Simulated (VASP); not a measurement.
# MoW14 (a cell with a defect) in VASP: a series of runs, part 2 of 2

VASP 6.6.1. The steps go on from the part before.

## Step 3: Relaxation of the atoms, PBEsol

INCAR

```
  PREC = Accurate
  ENCUT = 520
  EDIFF = 1E-7
  ISMEAR = -1
  SIGMA = 0.15
  LREAL = Auto
  LASPH = True
  NELM = 60
  ALGO = Normal
  ISIF = 2
  LWAVE = False
  LCHARG = False
  GGA = PS
  IBRION = 2
  NSW = 80
  EDIFFG = -0.03
  KPAR = 4
```

KPOINTS

```
regular mesh
0
Gamma
  3 3 3
```

POSCAR

```
MoW14
1.0
    6.3200000000      0.0000000000      0.0000000000
    0.0000000000      6.3200000000      0.0000000000
    0.0000000000      0.0000000000      6.3200000000
W Mo
14 1
Direct
    0.0024806000      0.0078777000     -0.0024797000
    0.4962842000     -0.0050463000      0.0006548000
   -0.0032616000      0.0100843000      0.4972919000
    0.5018459000      0.5067807000      0.0000808000
    0.4952966000      0.0063898000      0.4977104000
    0.7498854000      0.2480328000      0.2566042000
   -0.0044286000      0.4998518000      0.5053132000
    0.2514907000      0.7486660000      0.2453173000
    0.2495543000      0.2471759000      0.7476632000
    0.5029726000      0.5009784000      0.5004646000
    0.7494777000      0.7455639000      0.2551838000
    0.7523134000      0.2525744000      0.7486065000
    0.2539717000      0.7516244000      0.7586320000
    0.7448327000      0.7542390000      0.7478967000
    0.2555838000      0.2608282000      0.2523224000
```

Potentials or basis: VASP PAW PBE potentials, release 64 (W_sv, Mo_sv).

On the command line:

```console
$ cat potpaw_PBE.64/W_sv/POTCAR potpaw_PBE.64/Mo_sv/POTCAR > POTCAR
$ mpirun -np 4 vasp_std > vasp.out
```

OUTCAR:

```text
PREC = Accurate
   ENCUT = 520
   EDIFF = 1E-7
   ISMEAR = -1
   LREAL = Auto
   LASPH = True
   NELM = 60
   ISIF = 2
   GGA = PS
   IBRION = 2
   NSW = 80
   EDIFFG = -0.03

 ion  position               nearest neighbor table
   1  0.002  0.008  0.998-   9 2.69  12 2.71  13 2.73   6 2.74   8 2.76  15 2.78  14 2.78  11 2.82
                             2 3.12   3 3.16   3 3.16   2 3.20
   2  0.496  0.995  0.001-  13 2.66   8 2.68  14 2.71   9 2.74  11 2.76  15 2.77   6 2.78  12 2.79
                             4 3.09   1 3.12   5 3.14   5 3.18   1 3.20   4 3.23
   3  0.997  0.010  0.497-   6 2.65  12 2.69   9 2.70  11 2.75  15 2.75  14 2.77   8 2.80  13 2.84
                             7 3.10   5 3.15   1 3.16   1 3.16   5 3.17   7 3.23
   4  0.502  0.507  0.000-  13 2.68   8 2.69  11 2.71  14 2.71  15 2.72  12 2.76   6 2.79   9 2.79
                             2 3.09  10 3.16  10 3.16   2 3.23
   5  0.495  0.006  0.498-   9 2.69   6 2.69  15 2.70  14 2.74   8 2.75  12 2.75  13 2.76  11 2.77
                            10 3.13   2 3.14   3 3.15   3 3.17   2 3.18  10 3.19
   6  0.750  0.248  0.257-   3 2.65   5 2.69  10 2.71   7 2.72   1 2.74   2 2.78   4 2.79  12 3.11
                            15 3.13  11 3.14  11 3.18  15 3.20  12 3.21
   7  0.996  0.500  0.505-  12 2.68  11 2.71   6 2.72  14 2.73   9 2.73  15 2.75  13 2.79   8 2.79
                             3 3.10  10 3.11  10 3.21   3 3.23
   8  0.251  0.749  0.245-   2 2.68   4 2.69   5 2.75  10 2.75   1 2.76   7 2.79   3 2.80  13 3.08
                            15 3.08  11 3.15  11 3.17  15 3.24  13 3.24
   9  0.250  0.247  0.748-   1 2.69   5 2.69   3 2.70   7 2.73   2 2.74  10 2.75   4 2.79  15 3.13
                            13 3.13  12 3.14  12 3.18  13 3.19  15 3.19
[... 221 lines left out ...]
  external PRESSURE =     -66.1425163 kB  Pullay stress =       0.0000000 kB
[... 281 lines left out ...]
--------------------------------------- Ionic step        7  -------------------------------------------

 number of electron     209.9999998 magnetization

 Free energy of the ion-electron system (eV)
  ---------------------------------------------------
  ext. energy  EPLUGINS =         0.00000000
  ---------------------------------------------------
  free energy    TOTEN  =      -201.66439230 eV

  energy without entropy =     -200.93057153  energy(sigma->0) =     -201.29748192

 E-fermi :  10.1450     XC(G=0): -13.3227

 val. band max:       10.1283240439   @ k =  -0.3333   0.3333   0.0000
 cond. band min:      10.2252843894   @ k =   0.3333   0.3333   0.3333
 fundamental gap:      0.0969603455
 Fermi energy:        10.1449571644

 k-point     1 :       0.0000    0.0000    0.0000
  band No.  band energies     occupation
      1     -63.7176      2.00000
      2     -63.6418      2.00000
      3     -63.6415      2.00000
      4     -63.6289      2.00000
      5     -63.6284      2.00000
      6     -63.6283      2.00000
[... 1669 lines left out ...]
    116      12.3881      0.00000
    117      12.3886      0.00000
 [bands above 117 left out]

------------------------ aborting loop because EDIFF is reached ----------------------------------------

  FORCE on cell =-STRESS in cart. coord.  units (eV):
  Direction    XX          YY          ZZ          XY          YZ          ZX
  --------------------------------------------------------------------------------------
  -------------------------------------------------------------------------------------
  Total      -12.6086589    -12.6152218    -12.6109745     -0.0342184     -0.0321079      0.0351433
  in kB      -80.0254716    -80.0671257    -80.0401684     -0.2171796     -0.2037843      0.2230501
  external PRESSURE =     -80.0442552 kB  Pullay stress =       0.0000000 kB
[... 30 lines left out ...]
  FREE ENERGIE OF THE ION-ELECTRON SYSTEM (eV)
  ---------------------------------------------------
  free  energy   TOTEN  =      -201.6643923047 eV

  energy  without entropy=     -200.9305715275  energy(sigma->0) =     -201.29748192

 reached required accuracy - stopping structural energy minimisation
```

OSZICAR:

```text
N       E                     dE             d eps       ncg     rms          rms(c)
DAV:   1     0.317623446330E+04    0.31762E+04   -0.11805E+05  3536   0.195E+03
[... 81 lines left out ...]
DAV:   1    -0.201663667217E+03    0.61466E-03   -0.48818E-02  3808   0.163E+00    0.598E-02
DAV:   2    -0.201664394797E+03   -0.72758E-03   -0.81176E-03  3700   0.326E-01    0.381E-02
DAV:   3    -0.201664395829E+03   -0.10315E-05   -0.18104E-04  4540   0.492E-02    0.222E-02
DAV:   4    -0.201664394965E+03    0.86355E-06   -0.24213E-05  4360   0.205E-02    0.156E-02
DAV:   5    -0.201664392265E+03    0.27005E-05   -0.12237E-05  4354   0.153E-02    0.375E-03
DAV:   6    -0.201664392347E+03   -0.82160E-07   -0.13023E-06  4232   0.547E-03    0.215E-03
DAV:   7    -0.201664392305E+03    0.42393E-07   -0.22864E-07  2800   0.363E-03
   7 F= -.20166439E+03 E0= -.20129748E+03  d E =-.250866E-02
```

Wall time 15 min (4 MPI ranks of Intel Xeon Platinum 8488C (Sapphire Rapids), shared host); peak memory 0.52 GiB.

What came out:

```
Free energy                  : -201.6644 eV
Energy gained by relaxing    : 22.6 meV/atom
Ionic steps                  : 7
Pressure after relaxing      : -8.0 GPa
Largest force after relaxing : 0.029 eV/Å
Band gap on the k mesh       : zero (filled and empty bands touch)
```

Forces on the atoms (eV/Å):
```
W    0.002 -0.005 -0.002
W   -0.003 -0.009  0.008
W    0.012  0.001 -0.003
W   -0.008  0.005 -0.008
W   -0.002  0.001  0.006
W   -0.002 -0.001 -0.019
W   -0.003 -0.005 -0.003
W   -0.001  0.005 -0.011
W   -0.028 -0.003 -0.004
W    0.006  0.010 -0.004
W   -0.002  0.001  0.011
W   -0.002  0.006  0.002
W    0.017  0.005  0.008
W    0.008 -0.018  0.007
Mo   0.008  0.008  0.014
```

Step by step:
| step | energy change (eV) | largest force (eV/Å) | pressure (GPa) |
| --- | --- | --- | --- |
| 1 | 0.0000 | 1.2536 | -6.61 |
| 2 | -0.3067 | 0.4796 | -7.96 |
| 3 | -0.3122 | 0.4008 | -7.90 |
| 4 | -0.3346 | 0.1207 | -8.04 |
| 5 | -0.3360 | 0.1069 | -8.06 |
| 6 | -0.3384 | 0.0322 | -8.02 |
| 7 | -0.3385 | 0.0289 | -8.00 |

Final structure:
```
CELL_PARAMETERS angstrom
6.32000 0.00000 0.00000
0.00000 6.32000 0.00000
0.00000 0.00000 6.32000
ATOMIC_POSITIONS crystal
W 0.00003 0.00243 0.00091
W 0.49967 0.00269 0.00068
W 0.99980 0.00263 0.50055
W 0.50002 0.50223 0.00098
W 0.49945 0.00270 0.50024
W 0.75162 0.25413 0.24925
W 0.00003 0.50228 0.50083
W 0.24814 0.75060 0.24909
W 0.24850 0.25413 0.75246
W 0.49959 0.50224 0.50056
W 0.75221 0.75004 0.24851
W 0.75229 0.25448 0.75310
W 0.24759 0.75000 0.75301
W 0.75182 0.75052 0.75273
Mo 0.24754 0.25451 0.24835
```

Caveat: the PAW data sets were made with another functional, which shifts forces and pressure a little; spin-orbit coupling is left out, which moves the levels of the heavy elements.

The gap in the log of VASP goes by the Fermi energy; the results here count the filled bands.